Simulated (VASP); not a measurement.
# Ca8O in VASP: single point with PBE

Aim: the single point of Ca8O with PBE.

Everything below comes from runs of VASP 6.6.1. Logs are shortened: lines on timing, memory, paths and dates and some standing lists are left out, and cuts for length are marked.

## 1. The cell of the first run

The cell holds a slab with vacuum, 9 atoms: a = 7.813 Å, b = 7.813 Å, c = 18.109 Å, α = 90.00°, β = 90.00°, γ = 90.00°.

## 2. Single point, PBE

Contents of INCAR:

```
  PREC = Accurate
  ENCUT = 520
  EDIFF = 1E-6
  ISMEAR = 0
  SIGMA = 0.1
  LREAL = F
  LASPH = T
  NELM = 80
  ALGO = Normal
  ISIF = 2
  LWAVE = F
  LCHARG = F
  LDIPOL = T
  IDIPOL = 3
  DIPOL = 0.5 0.5 0.309
  GGA = PE
  NBANDS = 53
```

Contents of KPOINTS:

```
Automatic mesh
0
Gamma
  4 4 1
```

Contents of POSCAR:

```
Ca8O
1.0
    7.8132359319      0.0000000000      0.0000000000
    0.0000000000      7.8132359319      0.0000000000
    0.0000000000      0.0000000000     18.1093934181
Ca O
8 1
Direct
    0.2500000000      0.2500000000      0.2208798444
    0.2500000000      0.7500000000      0.2208798444
    0.7500000000      0.2500000000      0.2208798444
    0.7500000000      0.7500000000      0.2208798444
    0.0000000000      0.0000000000      0.3649704474
    0.0000000000      0.5000000000      0.3649704474
    0.5000000000      0.0000000000      0.3649704474
    0.5000000000      0.5000000000      0.3649704474
    0.1250000000      0.1250000000      0.4369730793
```

Potentials or basis: VASP PAW PBE potentials, release 64 (Ca_sv, O).

On the command line:

```sh
$ cat potpaw_PBE.64/Ca_sv/POTCAR potpaw_PBE.64/O/POTCAR > POTCAR
$ mpirun -np 1 vasp_std > vasp.out
```

OUTCAR:

```text
PREC = Accurate
   ENCUT = 520
   EDIFF = 1E-6
   ISMEAR = 0
   LREAL = F
   LASPH = T
   NELM = 80
   ISIF = 2
   GGA = PE

 ion  position               nearest neighbor table
   1  0.250  0.250  0.221-
   2  0.250  0.750  0.221-
   3  0.750  0.250  0.221-
   4  0.750  0.750  0.221-
   5  0.000  0.000  0.365-   9 1.90
   6  0.000  0.500  0.365-
   7  0.500  0.000  0.365-
   8  0.500  0.500  0.365-
   9  0.125  0.125  0.437-   5 1.90

  LATTYP: Found a simple tetragonal cell.
 ALAT       =     7.8132359319
 C/A-ratio  =     2.3177840239

  Lattice vectors:

 A1 = (   7.8132359319,   0.0000000000,   0.0000000000)
 A2 = (   0.0000000000,   7.8132359319,   0.0000000000)
 A3 = (   0.0000000000,   0.0000000000,  18.1093934181)

Analysis of symmetry for initial positions (statically):
=====================================================================
 Subroutine PRICEL returns:
 Original cell was already a primitive cell.

 Routine SETGRP: Setting up the symmetry group for a
 simple tetragonal supercell.

 Subroutine GETGRP returns: Found  2 space group operations
 (whereof  2 operations were pure point group operations)
 out of a pool of 16 trial point group operations.

The static configuration has the point symmetry C_1h.

Analysis of symmetry for dynamics (positions and initial velocities):
=====================================================================
 Subroutine PRICEL returns:
 Original cell was already a primitive cell.

 Routine SETGRP: Setting up the symmetry group for a
 simple tetragonal supercell.

 Subroutine GETGRP returns: Found  2 space group operations
 (whereof  2 operations were pure point group operations)
 out of a pool of 16 trial point group operations.

The dynamic configuration has the point symmetry C_1h.

 Subroutine INISYM returns: Found  2 space group operations
 (whereof  2 operations are pure point group operations),
 and found     1 'primitive' translations

----------------------------------------------------------------------------------------

                                     Primitive cell

  volume of cell :    1105.5179

  direct lattice vectors                    reciprocal lattice vectors
     7.813235932  0.000000000  0.000000000     0.127987944  0.000000000  0.000000000
     0.000000000  7.813235932  0.000000000     0.000000000  0.127987944  0.000000000
     0.000000000  0.000000000 18.109393418     0.000000000  0.000000000  0.055219961

  length of vectors
     7.813235932  7.813235932 18.109393418     0.127987944  0.127987944  0.055219961

  position of ions in fractional coordinates (direct lattice)
     0.250000000  0.250000000  0.220879844
     0.250000000  0.750000000  0.220879844
     0.750000000  0.250000000  0.220879844
     0.750000000  0.750000000  0.220879844
     0.000000000  0.000000000  0.364970447
     0.000000000  0.500000000  0.364970447
     0.500000000  0.000000000  0.364970447
     0.500000000  0.500000000  0.364970447
     0.125000000  0.125000000  0.436973079

  ion indices of the primitive-cell ions
   primitive index   ion index
                 1           1
                 2           2
                 3           3
                 4           4
                 5           5
                 6           6
                 7           7
                 8           8
                 9           9

----------------------------------------------------------------------------------------

 KPOINTS: Automatic mesh

Automatic generation of k-mesh.
 Grid dimensions read from file:
 generate k-points for:    4    4    1

 Generating k-lattice:

  Cartesian coordinates                     Fractional coordinates (reciprocal lattice)
     0.031996986  0.000000000  0.000000000     0.250000000  0.000000000  0.000000000
     0.000000000  0.031996986  0.000000000     0.000000000  0.250000000  0.000000000
     0.000000000  0.000000000  0.055219961     0.000000000  0.000000000  1.000000000

  Length of vectors
     0.031996986  0.031996986  0.055219961

  Shift w.r.t. Gamma in fractional coordinates (k-lattice)
     0.000000000  0.000000000  0.000000000

 Subroutine IBZKPT returns following result:
 ===========================================

 Found      7 irreducible k-points:

 Following reciprocal coordinates:
            Coordinates               Weight
  0.000000  0.000000  0.000000      1.000000
  0.250000  0.000000  0.000000      4.000000
  0.500000  0.000000  0.000000      2.000000
  0.250000  0.250000  0.000000      2.000000
 -0.250000  0.250000  0.000000      2.000000
  0.500000  0.250000  0.000000      4.000000
  0.500000  0.500000  0.000000      1.000000
   k-points           NKPTS =      7   k-points in BZ     NKDIM =      7   number of bands    NBANDS=     53
   number of dos      NEDOS =    301   number of ions     NIONS =      9
   total plane-waves  NPLWV = 504000
   dimension x,y,z NGX =    60 NGY =   60 NGZ =  140
   dimension x,y,z NGXF=   120 NGYF=  120 NGZF=  280
   ions per type =               8   1
   NGX,Y,Z   is equivalent  to a cutoff of  12.77, 12.77, 12.85 a.u.
   NGXF,Y,Z  is equivalent  to a cutoff of  25.53, 25.53, 25.70 a.u.
 SYSTEM =  unknown system
   PREC   = accura    normal or accurate (medium, high low for compatibility)
   ISTART =      0    job   : 0-new  1-cont  2-samecut
   ICHARG =      2    charge: 1-file 2-atom 10-const
   ISPIN  =      1    spin polarized calculation?
   LNONCOLLINEAR =      F non collinear calculations
   LSORBIT =      F    spin-orbit coupling
   LASPH  =      T    aspherical Exc in radial PAW
   ENCUT  =  520.0 eV  38.22 Ry    6.18 a.u.  14.53 14.53 33.67*2*pi/ulx,y,z
   NELM   =     80;   NELMIN=  2; NELMDL= -5     # of ELM steps
   EDIFF  = 0.1E-05   stopping-criterion for ELM
   LREAL  =      F    real-space projection
   EDIFFG = 0.1E-04   stopping-criterion for IOM
   NSW    =      0    number of steps for IOM
   IBRION =     -1    ionic relax: 0-MD 1-quasi-New 2-CG
   NFREE  =      0    steps in history (QN), initial steepest desc. (CG)
   ISIF   =      2    stress and relaxation
   ISYM   =      2    0-nonsym 1-usesym 2-fastsym
   POTIM  = 0.5000    time-step for ionic-motion
   TEBEG  =    0.0;   TEEND  =   0.0 temperature during run
   PSTRESS=    0.0 pullay stress
   NELECT =      86.0000    total number of electrons
   NUPDOWN=      -1.0000    fix difference up-down
   EMIN   =  10.00;   EMAX   =-10.00  energy-range for DOS
   EFERMI =   0.00;   METHOD = LEGACY
   ISMEAR =     0;   SIGMA  =   0.10  broadening in eV -4-tet -1-fermi 0-gaus
   EFERMI_NEDOS =   21; number of points for ismear=-14 and -15
   IALGO  =     38    algorithm
   IMIX   =      4    mixing-type and parameters
     AMIX     =   0.40;   BMIX     =  1.00
     AMIX_MAG =   1.60;   BMIX_MAG =  1.00
  volume/ion in A,a.u.               =     122.84       828.93
  Fermi-wavevector in a.u.,A,eV,Ry     =   0.698853  1.320640  6.645021  0.488395
  Thomas-Fermi vector in A             =   1.782571
   LORBIT       =      0    0 simple, 1 ext, 2 COOP (PROOUT), +10 PAW based schemes
   GGA     = PE    functional components
   LHFCALC =     F    Hartree Fock is set to
   AEXX    =    0.0000 exact exchange contribution
   IVDW    =     0    specifies the selected vdW correction
   LEPSILON=     F    determine dielectric tensor
   LRPA    =     F    only Hartree local field effects (RPA)
 non-spin polarized calculation
 Gauss-broadening in eV      SIGMA  =   0.10
  energy-cutoff  :      520.00
  volume of cell :     1105.52
 maximum number of plane-waves:     29798
 NGX is ok and might be reduce to    60

 number of electron      86.0000027 magnetization

 dipolmoment           0.000000      0.000000      0.289118 electrons x Angstroem

 Free energy of the ion-electron system (eV)
  ---------------------------------------------------
  ext. energy  EPLUGINS =         0.00000000
  ---------------------------------------------------
  free energy    TOTEN  =       -19.27013389 eV

  energy without entropy =      -19.22871374  energy(sigma->0) =      -19.24942382

 E-fermi :  -1.5042     XC(G=0):  -3.2635

 val. band max:       -1.5292408182   @ k =  -0.2500   0.2500   0.0000
 cond. band min:      -1.4153012950   @ k =  -0.2500   0.2500   0.0000
 fundamental gap:      0.1139395231
 Fermi energy:        -1.5041918192

 k-point     1 :       0.0000    0.0000    0.0000
  band No.  band energies     occupation
      1     -44.0501      2.00000
      2     -44.0287      2.00000
      3     -43.9961      2.00000
      4     -43.9960      2.00000
      5     -43.9701      2.00000
      6     -43.9603      2.00000
[... 45 lines left out ...]
     52      -0.3607      0.00000
     53      -0.2305      0.00000

 k-point     2 :       0.2500    0.0000    0.0000
  band No.  band energies     occupation
      1     -44.0501      2.00000
      2     -44.0286      2.00000
      3     -43.9962      2.00000
      4     -43.9960      2.00000
      5     -43.9699      2.00000
      6     -43.9602      2.00000
[... 45 lines left out ...]
     52      -0.3610      0.00000
     53      -0.2256      0.00000

 k-point     3 :       0.5000    0.0000    0.0000
  band No.  band energies     occupation
      1     -44.0501      2.00000
      2     -44.0286      2.00000
      3     -43.9963      2.00000
      4     -43.9960      2.00000
      5     -43.9697      2.00000
      6     -43.9601      2.00000
[... 45 lines left out ...]
     52      -0.3395      0.00000
     53      -0.1944      0.00000
[... 113 lines left out ...]
 k-point     6 :       0.5000    0.2500    0.0000
  band No.  band energies     occupation
      1     -44.0500      2.00000
      2     -44.0285      2.00000
      3     -43.9963      2.00000
      4     -43.9960      2.00000
      5     -43.9695      2.00000
      6     -43.9601      2.00000
[... 45 lines left out ...]
     52      -0.3668      0.00000
     53      -0.2083      0.00000

 k-point     7 :       0.5000    0.5000    0.0000
  band No.  band energies     occupation
      1     -44.0500      2.00000
      2     -44.0284      2.00000
      3     -43.9963      2.00000
      4     -43.9961      2.00000
      5     -43.9693      2.00000
      6     -43.9602      2.00000
[... 45 lines left out ...]
     52      -0.4634      0.00000
     53      -0.3397      0.00000

------------------------ aborting loop because EDIFF is reached ----------------------------------------

 vacuum level on the upper side and lower side of the slab       (xc-potential included)         0.329        -0.583

  FORCE on cell =-STRESS in cart. coord.  units (eV):
  Direction    XX          YY          ZZ          XY          YZ          ZX
  --------------------------------------------------------------------------------------
  -------------------------------------------------------------------------------------
  Total       -2.5943604     -2.5943604      1.3129013      1.8494243      1.8974901      1.8974906
  in kB       -3.7598898     -3.7598898      1.9027287      2.6802874      2.7499470      2.7499477
  external PRESSURE =      -1.8723503 kB  Pullay stress =       0.0000000 kB

 VOLUME and BASIS-vectors are now :
 -----------------------------------------------------------------------------
  energy-cutoff  :      520.00
  volume of cell :     1105.52
      direct lattice vectors                 reciprocal lattice vectors
     7.813235932  0.000000000  0.000000000     0.127987944  0.000000000  0.000000000
     0.000000000  7.813235932  0.000000000     0.000000000  0.127987944  0.000000000
     0.000000000  0.000000000 18.109393418     0.000000000  0.000000000  0.055219961

 POSITION                                       TOTAL-FORCE (eV/Angst)
 -----------------------------------------------------------------------------------
      1.95331      1.95331      4.00000         0.037081      0.037081     -0.084918
      1.95331      5.85993      4.00000         0.040992     -0.098612     -0.157693
      5.85993      1.95331      4.00000        -0.098612      0.040992     -0.157693
      5.85993      5.85993      4.00000        -0.012256     -0.012256     -0.069140
      0.00000      0.00000      6.60939        -0.770439     -0.770439     -0.520085
      0.00000      3.90662      6.60939         0.190879     -0.760625      0.442404
      3.90662      0.00000      6.60939        -0.760625      0.190879      0.442404
      3.90662      3.90662      6.60939        -0.016782     -0.016782     -0.020382
      0.97665      0.97665      7.91332         1.389762      1.389762      0.125104
 -----------------------------------------------------------------------------------
    total drift:                                0.000019      0.000019      0.000080

  FREE ENERGIE OF THE ION-ELECTRON SYSTEM (eV)
  ---------------------------------------------------
  free  energy   TOTEN  =       -19.2701338918 eV

  energy  without entropy=      -19.2287137386  energy(sigma->0) =      -19.24942382

 vacuum level on the upper side and lower side of the slab         2.044         1.121
```

Wall time 15 min (1 thread of AMD EPYC 9R14 (Zen 4), shared host); peak memory 1 GiB.

What came out:

| Item | Value |
| --- | --- |
| Free energy | -19.2701 eV |
| Largest force | 1.969 eV/Å |
| Band gap on the k mesh | zero (bands 43 and 44 overlap by 0.35 eV) |

Forces in eV/Å, atoms in the order of the input:
```
Ca   0.037  0.037 -0.085
Ca   0.041 -0.099 -0.158
Ca  -0.099  0.041 -0.158
Ca  -0.012 -0.012 -0.069
Ca  -0.770 -0.770 -0.520
Ca   0.191 -0.761  0.442
Ca  -0.761  0.191  0.442
Ca  -0.017 -0.017 -0.020
O    1.390  1.390  0.125
```

Levels at points of the mesh, in eV from the Fermi level:
```
           k point  band 41  band 42  band 43  band 44  band 45  band 46
(0.00, 0.00, 0.00)    -0.86    -0.63    -0.03     0.17     0.41     0.44
(0.50, 0.00, 0.00)    -0.58    -0.56    -0.30    -0.21     0.44     0.52
(0.50, 0.50, 0.00)    -0.45    -0.24    -0.24     0.23     0.58     0.71
```

The gap in the log of VASP goes by the Fermi energy; the results here count the filled bands.